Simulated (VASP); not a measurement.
# HfZrS2 (P1) in VASP: single point with r2SCAN

Aim: the single point of HfZrS2 with r2SCAN.

Everything below comes from runs of VASP 6.6.1. Logs are shortened: lines on timing, memory, paths and dates and some standing lists are left out, and cuts for length are marked.

### Step 1. The cell of the first run

The typed cell holds 4 atoms: a = 3.760 Å, b = 3.760 Å, c = 6.975 Å, α = 105.47°, β = 105.71°, γ = 59.50°.

### Step 2. Single point, r2SCAN

POSCAR reads:

```
HfZrS2
1.0
    1.8661180000      3.2645020000      0.0003120000
   -1.8654060000      3.2640910000      0.0081100000
   -0.0140900000     -2.1675610000      6.6293830000
Zr Hf S
1 1 2
Direct
    0.5202310000      0.4911360000      0.4811580000
    0.9468520000      0.9603340000      0.0060520000
    0.1728050000      0.3271980000      0.7862780000
    0.8678690000      0.7388870000      0.2998290000
```

INCAR.step1 reads:

```
PREC = Accurate
ENCUT = 440
ISMEAR = -5
SIGMA = 0.1
LREAL = F
LASPH = T
NELM = 120
NBANDS = 25
GGA = PE
ALGO = Normal
EDIFF = 1E-5
LWAVE = T
LCHARG = F
GGA_COMPAT = F
```

INCAR.step2 reads:

```
PREC = Accurate
ENCUT = 440
EDIFF = 1E-6
ISMEAR = -5
SIGMA = 0.1
LREAL = F
LASPH = T
NELM = 120
ALGO = Normal
ISIF = 2
LWAVE = F
LCHARG = F
METAGGA = R2SCAN
LMIXTAU = T
NBANDS = 25
ISTART = 1
GGA_COMPAT = F
```

KPOINTS reads:

```
Automatic mesh
0
Gamma
  6 6 3
```

Potentials or basis: VASP PAW PBE potentials, release 64 (Zr_sv, Hf_pv, S).

Run with:

```console
cat potpaw_PBE.64/Zr_sv/POTCAR potpaw_PBE.64/Hf_pv/POTCAR potpaw_PBE.64/S/POTCAR > POTCAR
cp INCAR.step1 INCAR
mpirun -np 1 vasp_std > vasp.out
cp INCAR.step2 INCAR
mpirun -np 1 vasp_std > vasp.out
```

OUTCAR:

```text
PREC = Accurate
   ENCUT = 440
   EDIFF = 1E-6
   ISMEAR = -5
   LREAL = F
   LASPH = T
   NELM = 120
   ISIF = 2
   METAGGA = R2SCAN
   ISTART = 1

 ion  position               nearest neighbor table
   1  0.520  0.491  0.481-   4 2.26   4 2.56   4 2.63   3 2.70   3 3.10   3 3.14   2 3.69   2 3.76

   2  0.947  0.960  0.006-   3 2.33   4 2.54   3 2.71   3 2.83   4 3.02   4 3.32   1 3.69   1 3.76

   3  0.173  0.327  0.786-   2 2.33   1 2.70   2 2.71   2 2.83   1 3.10   1 3.14
   4  0.868  0.739  0.300-   1 2.26   2 2.54   1 2.56   1 2.63   2 3.02   2 3.32

  LATTYP: Found a triclinic cell.
 ALAT       =     3.7595339303
 B/A-ratio  =     1.0001865677
 C/A-ratio  =     1.8579615656
 COS(alpha) =     0.0028300982
 COS(beta)  =     0.2718530904
 COS(gamma) =     0.5075123616

  Lattice vectors:

 A1 = (   1.8654060000,  -3.2640910000,  -0.0081100000)
 A2 = (  -1.8661180000,  -3.2645020000,  -0.0003120000)
 A3 = (   1.8794960000,  -1.0965300000,  -6.6374930000)

Analysis of symmetry for initial positions (statically):
=====================================================================
 Subroutine PRICEL returns:
 Original cell was already a primitive cell.

 Routine SETGRP: Setting up the symmetry group for a
 triclinic supercell.

 Subroutine GETGRP returns: Found  1 space group operations
 (whereof  1 operations were pure point group operations)
 out of a pool of  2 trial point group operations.

The static configuration has the point symmetry C_1 .

Analysis of symmetry for dynamics (positions and initial velocities):
=====================================================================
 Subroutine PRICEL returns:
 Original cell was already a primitive cell.

 Routine SETGRP: Setting up the symmetry group for a
 triclinic supercell.

 Subroutine GETGRP returns: Found  1 space group operations
 (whereof  1 operations were pure point group operations)
 out of a pool of  2 trial point group operations.

The dynamic configuration has the point symmetry C_1 .

 Subroutine INISYM returns: Found  1 space group operations
 (whereof  1 operations are pure point group operations),
 and found     1 'primitive' translations

----------------------------------------------------------------------------------------

                                     Primitive cell

  volume of cell :      80.7849

[... 93 lines left out ...]
   NELM   =    120;   NELMIN=  2; NELMDL=  0     # of ELM steps
   EDIFF  = 0.1E-05   stopping-criterion for ELM
   LREAL  =      F    real-space projection
   EDIFFG = 0.1E-04   stopping-criterion for IOM
   NSW    =      0    number of steps for IOM
   IBRION =     -1    ionic relax: 0-MD 1-quasi-New 2-CG
   NFREE  =      0    steps in history (QN), initial steepest desc. (CG)
   ISIF   =      2    stress and relaxation
   ISYM   =      2    0-nonsym 1-usesym 2-fastsym
   POTIM  = 0.5000    time-step for ionic-motion
   TEBEG  =    0.0;   TEEND  =   0.0 temperature during run
   PSTRESS=    0.0 pullay stress
   NELECT =      34.0000    total number of electrons
   NUPDOWN=      -1.0000    fix difference up-down
   EMIN   =  10.00;   EMAX   =-10.00  energy-range for DOS
   EFERMI =   0.00;   METHOD = LEGACY
   ISMEAR =    -5;   SIGMA  =   0.10  broadening in eV -4-tet -1-fermi 0-gaus
   EFERMI_NEDOS =   21; number of points for ismear=-14 and -15
   IALGO  =     38    algorithm
   IMIX   =      4    mixing-type and parameters
     AMIX     =   0.40;   BMIX     =  1.00
     AMIX_MAG =   1.60;   BMIX_MAG =  1.00
  volume/ion in A,a.u.               =      20.20       136.29
  Fermi-wavevector in a.u.,A,eV,Ry     =   1.226849  2.318408 20.478920  1.505158
  Thomas-Fermi vector in A             =   2.361834
   LORBIT       =      0    0 simple, 1 ext, 2 COOP (PROOUT), +10 PAW based schemes
   METAGGA = R2SCAN    functional components
   LHFCALC =     F    Hartree Fock is set to
   AEXX    =    0.0000 exact exchange contribution
   IVDW    =     0    specifies the selected vdW correction
   LEPSILON=     F    determine dielectric tensor
   LRPA    =     F    only Hartree local field effects (RPA)
 non-spin polarized calculation
 Fermi weights with tetrahedron method with Bloechl corrections
  energy-cutoff  :      440.00
  volume of cell :       80.78
 maximum number of plane-waves:      1714
 NGX is ok and might be reduce to    28
   NGX = 13   NGY = 13   NGZ = 23

 number of electron      34.0000000 magnetization

 Free energy of the ion-electron system (eV)
  ---------------------------------------------------
  ext. energy  EPLUGINS =         0.00000000
  ---------------------------------------------------
  free energy    TOTEN  =       -87.82047569 eV

  energy without entropy =      -87.82047569  energy(sigma->0) =      -87.82047569

 E-fermi :   8.0184     XC(G=0): -11.3399

 val. band max:        8.0658877950   @ k =   0.5000   0.3333   0.3333
 cond. band min:       8.0175842930   @ k =   0.1667  -0.0000   0.0000
 fundamental gap:     -0.0483035020
 Fermi energy:         8.0183971149

 k-point     1 :       0.0000    0.0000    0.0000
  band No.  band energies     occupation
      1     -43.4693      2.00000
      2     -25.3164      2.00000
      3     -25.1777      2.00000
      4     -25.1024      2.00000
      5     -21.0303      2.00000
      6     -20.8511      2.00000
[... 661 lines left out ...]
     24      10.9163      0.00000
     25      11.2688      0.00000

 [... further k-points ...]

------------------------ aborting loop because EDIFF is reached ----------------------------------------

  FORCE on cell =-STRESS in cart. coord.  units (eV):
  Direction    XX          YY          ZZ          XY          YZ          ZX
  --------------------------------------------------------------------------------------
  -------------------------------------------------------------------------------------
  Total        1.3460443     -4.5472676     -2.0745087      1.4655540      3.2717303      1.2014856
  in kB       26.6956033    -90.1842939    -41.1429717     29.0657949     64.8870290     23.8286241
  external PRESSURE =     -34.8772208 kB  Pullay stress =       0.0000000 kB

 VOLUME and BASIS-vectors are now :
 -----------------------------------------------------------------------------
  energy-cutoff  :      440.00
  volume of cell :       80.78
      direct lattice vectors                 reciprocal lattice vectors
     1.866118000  3.264502000  0.000312000     0.268075945  0.153077823  0.050620504
    -1.865406000  3.264091000  0.008110000    -0.267900443  0.153137720  0.049500931
    -0.014090000 -2.167561000  6.629383000     0.000315117 -0.000194544  0.150780661

 POSITION                                       TOTAL-FORCE (eV/Angst)
 -----------------------------------------------------------------------------------
      0.04786      2.25847      3.19393         2.334580      1.584817      1.520942
     -0.02456      6.21250      0.04820        -1.826148      1.110946      1.022392
     -0.29896     -0.07218      5.21525         2.143354     -0.663563     -0.442520
      0.23700      4.59506      1.99394        -2.651787     -2.032200     -2.100814
 -----------------------------------------------------------------------------------
    total drift:                               -0.000024      0.000090     -0.000017

  FREE ENERGIE OF THE ION-ELECTRON SYSTEM (eV)
  ---------------------------------------------------
  free  energy   TOTEN  =       -87.8204756925 eV

  energy  without entropy=      -87.8204756925  energy(sigma->0) =      -87.82047569
```

OSZICAR.step1:

```text
N       E                     dE             d eps       ncg     rms          rms(c)
DAV:   1     0.196737698252E+03    0.19674E+03   -0.15541E+04  2800   0.112E+03
DAV:   2    -0.173553166371E+02   -0.21409E+03   -0.20729E+03  3460   0.305E+02
DAV:   3    -0.313168955662E+02   -0.13962E+02   -0.13798E+02  4654   0.609E+01
DAV:   4    -0.319919584935E+02   -0.67506E+00   -0.67326E+00  3880   0.112E+01
DAV:   5    -0.320078872525E+02   -0.15929E-01   -0.15927E-01  4172   0.148E+00    0.387E+01
DAV:   6    -0.301248611745E+02    0.18830E+01   -0.54291E+00  3387   0.108E+01    0.238E+01
DAV:   7    -0.301301811750E+02   -0.53200E-02   -0.17982E+00  4044   0.605E+00    0.599E+00
DAV:   8    -0.301957396107E+02   -0.65558E-01   -0.25466E+00  3673   0.497E+00    0.406E+00
DAV:   9    -0.300341225212E+02    0.16162E+00   -0.93726E-01  3736   0.267E+00    0.784E-01
DAV:  10    -0.300333207771E+02    0.80174E-03   -0.19920E-02  3378   0.744E-01    0.350E-01
DAV:  11    -0.300333998317E+02   -0.79055E-04   -0.13161E-03  3645   0.187E-01    0.171E-01
DAV:  12    -0.300333617521E+02    0.38080E-04   -0.24929E-04  3900   0.853E-02    0.646E-02
DAV:  13    -0.300333701061E+02   -0.83541E-05   -0.29049E-05  3257   0.277E-02
   1 F= -.30033370E+02 E0= -.30033370E+02  d E =0.000000E+00
```

Run time: 7.2 min. Hardware: 1 thread of Intel Xeon (Emerald Rapids), shared host; peak memory 0.26 GiB.

Results:

```yaml
Free_energy: -87.8205 eV
Pressure: -3.5 GPa
Largest_force: 3.947 eV/Å
Band_gap_on_the_k_mesh: zero (bands 17 and 18 overlap by 0.76 eV)
```

Forces in eV/Å, atoms in the order of the input:
```
Zr   2.335  1.585  1.521
Hf  -1.826  1.111  1.022
S    2.143 -0.664 -0.443
S   -2.652 -2.032 -2.101
```

Caveat: the stress differs along the axes, from -9 to 3 GPa; the PAW data sets were made with another functional, which shifts forces and pressure a little; spin-orbit coupling is left out, which moves the levels of the heavy elements; tetrahedron occupations give inexact forces and stress in metals.
